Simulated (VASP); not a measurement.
Input of a VASP 6.6.1 run:

The input INCAR:

```
SYSTEM = Zr3MoS2
PREC     = Accurate       ! precision mode
ENCUT    = 400            ! plane-wave cutoff, eV
EDIFF    = 1E-6           ! SCF threshold, eV
ISMEAR   = 1              ! smearing method
SIGMA    = 0.1            ! smearing width, eV
LREAL    = .FALSE.        ! projectors in reciprocal space
LASPH    = .TRUE.         ! aspherical terms in the spheres
NELM     = 120            ! most SCF steps
ALGO     = Normal         ! electronic algorithm
ISIF     = 2              ! what is computed and relaxed
LWAVE    = .FALSE.        ! write WAVECAR
LCHARG   = .FALSE.        ! write CHGCAR
LDIPOL   = .TRUE.       
IDIPOL   = 3            
DIPOL    = 0.5 0.5 0.514
GGA      = PS             ! functional
IVDW     = 13             ! dispersion correction
NBANDS   = 40             ! bands
GGA_COMPAT= .FALSE.      
NELMDL   = -8
```

KPOINTS

```
Automatic mesh
0
G
  8 8 1
  0 0 0
```

POSCAR

```
Zr3MoS2
1.0
    3.1250602447      0.0000000000      0.0000000000
   -1.5625301224      2.7063815603      0.0000000000
    0.0000000000      0.0000000000     25.1105868190
Zr S Mo
3 2 1
Direct
    0.3333333333      0.6666666667      0.2787668823
    0.6666666667      0.3333333333      0.3774435900
    0.3333333333      0.6666666667      0.4819255048
    0.3333333333      0.6666666667      0.5862842356
    0.3333333333      0.6666666667      0.7120460591
    1.0000000000      0.0000000000      0.6500955163
```

Potentials or basis: VASP PAW PBE potentials, release 64 (Zr_sv, S, Mo_sv).

Run with:

```bash
$ cat potpaw_PBE.64/Zr_sv/POTCAR potpaw_PBE.64/S/POTCAR potpaw_PBE.64/Mo_sv/POTCAR > POTCAR
$ mpirun -np 1 vasp_std > vasp.out
```

Predict the dispersion energy per atom.

-0.160 eV.

Predict the largest force.

0.017 eV/Å.

Forces on the atoms (eV/Å):
```
Zr   0.000  0.000 -0.008
Zr   0.000  0.000  0.009
Zr   0.000  0.000 -0.017
S    0.000  0.000 -0.007
S    0.000  0.000  0.012
Mo   0.000  0.000  0.011
```

Caveat: the PAW data sets were made with another functional, which shifts forces and pressure a little.

Timing: the PBEsol+D4 single point behind this (6 atoms in its input) took 3.7 min on one MPI rank of Intel Xeon 8481C. The host was shared with other jobs.
